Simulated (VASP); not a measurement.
# AlCr2C in VASP: a series of runs

AlCr2C is run at these levels: PBE; tasks: single point.

Program: VASP 6.6.1. These are calculated values, not measurements. Logs are shortened: lines on timing, memory, paths and dates and some standing lists are left out, and cuts for length are marked.

## 1. The cell of the first run

The typed cell holds 4 atoms: a = 3.811 Å, b = 3.811 Å, c = 3.553 Å, α = 90.00°, β = 90.00°, γ = 90.00°.

The cell was generated, and may not be a known phase.

## 2. Single point, PBE, collinear spin, ferromagnetic start

Input file INCAR:

```
SYSTEM = AlCr2C
ALGO = Normal ; EDIFF = 1E-7
ENCUT = 520 ; GGA = PE
ISIF = 2 ; ISMEAR = 0
ISPIN = 2 ; LASPH = .TRUE.
LCHARG = .FALSE. ; LMAXMIX = 4
LORBIT = 11 ; LREAL = .FALSE.
LWAVE = .FALSE. ; MAGMOM = 0 -3 -3 0
NBANDS = 28 ; NELM = 150
PREC = Accurate ; SIGMA = 0.1
```

Input file KPOINTS:

```
k-points
0
G
  6 6 4
  0 0 0
```

Input file POSCAR:

```
AlCr2C
1.0
    3.8112776865      0.0000000000      0.0000000000
    0.0000000000      3.8112776865      0.0000000000
    0.0000000000      0.0000000000      3.5529629558
Al Cr C
1 2 1
Direct
    0.5000000000      0.5000000000      0.4594431134
    0.5000000000      0.0000000000      0.9592149950
    0.0000000000      0.5000000000      0.9592149950
    0.0000000000      0.0000000000      0.9593042266
```

Potentials or basis: VASP PAW PBE potentials, release 64 (Al, Cr_pv, C).

Started as:

```sh
$ cat potpaw_PBE.64/Al/POTCAR potpaw_PBE.64/Cr_pv/POTCAR potpaw_PBE.64/C/POTCAR > POTCAR
$ mpirun -np 1 vasp_std > vasp.out
```

OUTCAR:

```text
SYSTEM = AlCr2C
   EDIFF = 1E-7
   ENCUT = 520
   GGA = PE
   ISIF = 2
   ISMEAR = 0
   ISPIN = 2
   LASPH = .TRUE.
   LORBIT = 11
   LREAL = .FALSE.
   NELM = 150
   PREC = Accurate

 ion  position               nearest neighbor table
   1  0.500  0.500  0.459-   2 2.60   3 2.60   2 2.60   3 2.60   2 2.61   2 2.61   3 2.61   3 2.61

   2  0.500  0.000  0.959-   4 1.91   4 1.91   1 2.60   1 2.60   1 2.61   1 2.61   3 2.69   3 2.69
                             3 2.69   3 2.69
   3  0.000  0.500  0.959-   4 1.91   4 1.91   1 2.60   1 2.60   1 2.61   1 2.61   2 2.69   2 2.69
                             2 2.69   2 2.69
   4  0.000  0.000  0.959-   2 1.91   3 1.91   3 1.91   2 1.91

  LATTYP: Found a simple tetragonal cell.
 ALAT       =     3.8112776865
 C/A-ratio  =     0.9322235870

  Lattice vectors:

 A1 = (   3.8112776865,   0.0000000000,   0.0000000000)
 A2 = (   0.0000000000,   3.8112776865,   0.0000000000)
 A3 = (   0.0000000000,   0.0000000000,   3.5529629558)

Analysis of symmetry for initial positions (statically):
=====================================================================
 Subroutine PRICEL returns:
 Original cell was already a primitive cell.

 Routine SETGRP: Setting up the symmetry group for a
 simple tetragonal supercell.

 Subroutine GETGRP returns: Found  8 space group operations
 (whereof  8 operations were pure point group operations)
 out of a pool of 16 trial point group operations.

The static configuration has the point symmetry C_4v.

Analysis of symmetry for dynamics (positions and initial velocities):
=====================================================================
 Subroutine PRICEL returns:
 Original cell was already a primitive cell.

 Routine SETGRP: Setting up the symmetry group for a
 simple tetragonal supercell.

 Subroutine GETGRP returns: Found  8 space group operations
 (whereof  8 operations were pure point group operations)
 out of a pool of 16 trial point group operations.

The dynamic configuration has the point symmetry C_4v.

Analysis of structural, dynamic, and magnetic symmetry:
=====================================================================
 Subroutine PRICEL returns:
 Original cell was already a primitive cell.

 Routine SETGRP: Setting up the symmetry group for a
 simple tetragonal supercell.

 Subroutine GETGRP returns: Found  8 space group operations
 (whereof  8 operations were pure point group operations)
 out of a pool of 16 trial point group operations.

The overall configuration has the point symmetry C_4v.

 Subroutine INISYM returns: Found  8 space group operations
[... 129 lines left out ...]
   IVDW    =     0    specifies the selected vdW correction
   LEPSILON=     F    determine dielectric tensor
   LRPA    =     F    only Hartree local field effects (RPA)
 spin polarized calculation
 Gauss-broadening in eV      SIGMA  =   0.10
  energy-cutoff  :      520.00
  volume of cell :       51.61
 maximum number of plane-waves:      1406
   NGX = 15   NGY = 15   NGZ = 13

 number of electron      30.9999973 magnetization      -0.6512725

 Free energy of the ion-electron system (eV)
  ---------------------------------------------------
  ext. energy  EPLUGINS =         0.00000000
  ---------------------------------------------------
  free energy    TOTEN  =       -30.28162711 eV

  energy without entropy =      -30.26378440  energy(sigma->0) =      -30.27270575

 E-fermi :   7.2917     XC(G=0): -11.5977

 val. band max:        7.2706320072   @ k =   0.3333   0.3333   0.5000
 cond. band min:       7.2932207303   @ k =   0.5000   0.0000   0.0000
 fundamental gap:      0.0225887231
 Fermi energy:         7.2916701984

 spin component 1

 k-point     1 :       0.0000    0.0000    0.0000
  band No.  band energies     occupation
      1     -35.4646      1.00000
      2     -35.4646      1.00000
      3     -35.4564      1.00000
      4     -35.3963      1.00000
      5     -35.1433      1.00000
      6     -35.1433      1.00000
[... 709 lines left out ...]
     26      15.0526      0.00000
     27      15.1241      0.00000

 [... further k-points ...]

 spin component 2

 k-point     1 :       0.0000    0.0000    0.0000
  band No.  band energies     occupation
      1     -35.8456      1.00000
      2     -35.7866      1.00000
      3     -35.7545      1.00000
      4     -35.7545      1.00000
      5     -35.4581      1.00000
      6     -35.4581      1.00000
[... 709 lines left out ...]
     26      14.9054      0.00000
     27      14.9597      0.00000

 [... further k-points ...]

 [bands above 27 left out]

------------------------ aborting loop because EDIFF is reached ----------------------------------------

  FORCE on cell =-STRESS in cart. coord.  units (eV):
  Direction    XX          YY          ZZ          XY          YZ          ZX
  --------------------------------------------------------------------------------------
  -------------------------------------------------------------------------------------
  Total        0.2887370      0.2887370     -0.1178772      0.0000000      0.0000000      0.0000000
  in kB        8.9635737      8.9635737     -3.6593881      0.0000000      0.0000000      0.0000000
  external PRESSURE =       4.7559197 kB  Pullay stress =       0.0000000 kB

 VOLUME and BASIS-vectors are now :
 -----------------------------------------------------------------------------
  energy-cutoff  :      520.00
  volume of cell :       51.61
      direct lattice vectors                 reciprocal lattice vectors
     3.811277686  0.000000000  0.000000000     0.262379203  0.000000000  0.000000000
     0.000000000  3.811277686  0.000000000     0.000000000  0.262379203  0.000000000
     0.000000000  0.000000000  3.552962956     0.000000000  0.000000000  0.281455228

 POSITION                                       TOTAL-FORCE (eV/Angst)
 -----------------------------------------------------------------------------------
      1.90564      1.90564      1.63238        -0.000000     -0.000000     -0.007858
      1.90564      0.00000      3.40806        -0.000000      0.000000      0.003502
      0.00000      1.90564      3.40806         0.000000      0.000000      0.003502
      0.00000      0.00000      3.40837        -0.000000     -0.000000      0.000853
 -----------------------------------------------------------------------------------
    total drift:                                0.000000      0.000000     -0.000913

  FREE ENERGIE OF THE ION-ELECTRON SYSTEM (eV)
  ---------------------------------------------------
  free  energy   TOTEN  =       -30.2816271054 eV

  energy  without entropy=      -30.2637843999  energy(sigma->0) =      -30.27270575

 total charge

# of ion       s       p       d       tot
------------------------------------------
    1        0.436   0.395   0.000   0.831
    2        0.370   6.425   4.251  11.046
    3        0.370   6.425   4.251  11.046
    4        0.932   1.489   0.000   2.421
--------------------------------------------------
tot          2.108  14.734   8.502  25.344

 magnetization (x)

# of ion       s       p       d       tot
------------------------------------------
    1        0.005   0.007   0.000   0.011
    2       -0.005  -0.002  -0.321  -0.328
    3       -0.005  -0.002  -0.321  -0.328
    4        0.003   0.025   0.000   0.028
--------------------------------------------------
tot         -0.003   0.028  -0.642  -0.616
```

It took 4.1 min on 1 thread of Intel Xeon 8259CL, shared host; peak memory 0.22 GiB.

What came out:

| Property | Result |
| --- | --- |
| Free energy | -30.2816 eV |
| Pressure | 0.5 GPa |
| Largest force | 0.008 eV/Å |
| Net moment | -0.65 μB per cell |
| Site moments | Al +0.01; Cr -0.33; C +0.03 μB |
| Valence electrons inside the program's atomic spheres | Al 0.83; Cr 11.05; C 2.42 |

Forces in eV/Å, atoms in the order of the input:
```
Al   0.000  0.000 -0.008
Cr   0.000  0.000  0.004
Cr   0.000  0.000  0.004
C    0.000  0.000  0.001
```

Levels at points of the mesh, in eV from the Fermi level:
Spin up:
```tsv
k point	band 11	band 12	band 13	band 14	band 15	band 16	band 17	band 18	band 19	band 20
(0.00, 0.00, 0.00)	-1.43	-1.43	-0.64	-0.64	-0.46	-0.38	0.98	0.98	1.40	2.50
(0.50, 0.00, 0.00)	-2.54	-2.05	-0.95	-0.87	-0.83	0.00	0.29	0.45	3.27	3.61
(0.50, 0.50, 0.00)	-2.93	-2.26	-2.26	-1.77	-0.23	-0.23	1.14	1.28	2.97	2.97
(0.00, 0.00, 0.50)	-1.79	-1.74	-0.70	-0.70	0.60	0.74	0.74	1.01	1.11	1.56
(0.50, 0.00, 0.50)	-2.71	-2.42	-0.93	-0.48	-0.26	0.47	0.96	1.09	1.65	1.68
(0.50, 0.50, 0.50)	-4.37	-1.37	-0.50	-0.50	-0.12	-0.12	0.88	1.09	1.09	1.15
```
Spin down:
```tsv
k point	band 12	band 13	band 14	band 15	band 16	band 17	band 18	band 19	band 20	band 21
(0.00, 0.00, 0.00)	-1.44	-0.93	-0.93	-0.66	-0.43	0.64	0.64	1.07	2.27	4.67
(0.50, 0.00, 0.00)	-2.18	-1.24	-1.07	-1.03	-0.29	-0.05	0.11	3.15	3.44	4.71
(0.50, 0.50, 0.00)	-2.44	-2.44	-1.99	-0.54	-0.54	0.82	0.91	2.73	2.73	4.78
(0.00, 0.00, 0.50)	-1.92	-0.69	-0.69	0.27	0.41	0.41	0.71	1.18	1.19	2.27
(0.50, 0.00, 0.50)	-2.50	-1.17	-0.66	-0.56	0.17	0.65	0.74	1.40	1.44	3.27
(0.50, 0.50, 0.50)	-1.41	-0.75	-0.75	-0.19	-0.19	0.57	0.74	0.74	0.79	3.75
```

Caveat: the k points lie up to 0.44 Å⁻¹ apart; an empty level that is flat over the whole mesh can mark a ghost state of the potentials, or a narrow d or f band.

## 3. Single point, PBE

Input file INCAR:

```
ALGO = Normal
EDIFF = 1E-7
ENCUT = 520
GGA = PE
ISIF = 2
ISMEAR = 0
LASPH = True
LCHARG = False
LREAL = False
LWAVE = False
NBANDS = 24
NELM = 80
PREC = Accurate
SIGMA = 0.1
```

Input file KPOINTS:

```
k-points
0
Gamma
  12 12 14
```

Input file POSCAR:

```
AlCr2C
1.0
    3.8159271795      0.0000000000      0.0000000000
    0.0000000000      3.8159271795      0.0000000000
    0.0000000000      0.0000000000      3.5394241113
Al Cr C
1 2 1
Direct
    0.5000000000      0.5000000000      0.0000000000
    0.5000000000      0.0000000000      0.5000000000
    0.0000000000      0.5000000000      0.5000000000
    0.0000000000      0.0000000000      0.5000000000
```

Potentials or basis: VASP PAW PBE potentials, release 64 (Al, Cr_pv, C).

Started as:

```sh
$ cat potpaw_PBE.64/Al/POTCAR potpaw_PBE.64/Cr_pv/POTCAR potpaw_PBE.64/C/POTCAR > POTCAR
$ mpirun -np 1 vasp_std > vasp.out
```

OUTCAR:

```text
EDIFF = 1E-7
   ENCUT = 520
   GGA = PE
   ISIF = 2
   ISMEAR = 0
   LASPH = True
   LREAL = False
   NELM = 80
   PREC = Accurate

 ion  position               nearest neighbor table
   1  0.500  0.500  0.000-   2 2.60   3 2.60   2 2.60   3 2.60   2 2.60   2 2.60   3 2.60   3 2.60

   2  0.500  0.000  0.500-   4 1.91   4 1.91   1 2.60   1 2.60   1 2.60   1 2.60   3 2.70   3 2.70
                             3 2.70   3 2.70
[... 851 lines left out ...]
  FORCE on cell =-STRESS in cart. coord.  units (eV):
  Direction    XX          YY          ZZ          XY          YZ          ZX
  --------------------------------------------------------------------------------------
  -------------------------------------------------------------------------------------
  Total        0.0255651      0.0255651     -0.0579485      0.0000000     -0.0000000      0.0000000
  in kB        0.7947409      0.7947409     -1.8014423      0.0000000     -0.0000000      0.0000000
  external PRESSURE =      -0.0706535 kB  Pullay stress =       0.0000000 kB

 VOLUME and BASIS-vectors are now :
 -----------------------------------------------------------------------------
  energy-cutoff  :      520.00
  volume of cell :       51.54
      direct lattice vectors                 reciprocal lattice vectors
     3.815927180  0.000000000  0.000000000     0.262059508  0.000000000  0.000000000
     0.000000000  3.815927180  0.000000000     0.000000000  0.262059508  0.000000000
     0.000000000  0.000000000  3.539424111     0.000000000  0.000000000  0.282531838

 POSITION                                       TOTAL-FORCE (eV/Angst)
 -----------------------------------------------------------------------------------
      1.90796      1.90796      0.00000         0.000000      0.000000      0.000000
      1.90796      0.00000      1.76971         0.000000      0.000000      0.000000
      0.00000      1.90796      1.76971         0.000000      0.000000      0.000000
      0.00000      0.00000      1.76971         0.000000      0.000000      0.000000
 -----------------------------------------------------------------------------------
    total drift:                                0.000000      0.000000      0.000000

  FREE ENERGIE OF THE ION-ELECTRON SYSTEM (eV)
  ---------------------------------------------------
  free  energy   TOTEN  =       -30.2974950428 eV

  energy  without entropy=      -30.2792403021  energy(sigma->0) =      -30.28836767
```

stdout:

```text
POSCAR found type information on POSCAR AlCrC
 POSCAR found :  3 types and       4 ions
 scaLAPACK will be used
 LDA part: xc-table for (Slater+PW92), standard interpolation
 POSCAR, INCAR and KPOINTS ok, starting setup
 FFT: planning ... GRIDC
 FFT: planning ... GRID_SOFT
 FFT: planning ... GRID
 WAVECAR not read
 entering main loop
```

Run time: 7.1 min. Hardware: 1 thread of Intel Xeon 8259CL, shared host; peak memory 0.36 GiB.

What came out:

* Free energy: -30.2975 eV
* Pressure: 0.0 GPa
* Band gap on the k mesh: zero (an odd number of electrons rules out a gap without spin polarisation)

Caveat: the run has no spin polarisation.

The gap in the log of VASP goes by the Fermi energy; the results here count the filled bands.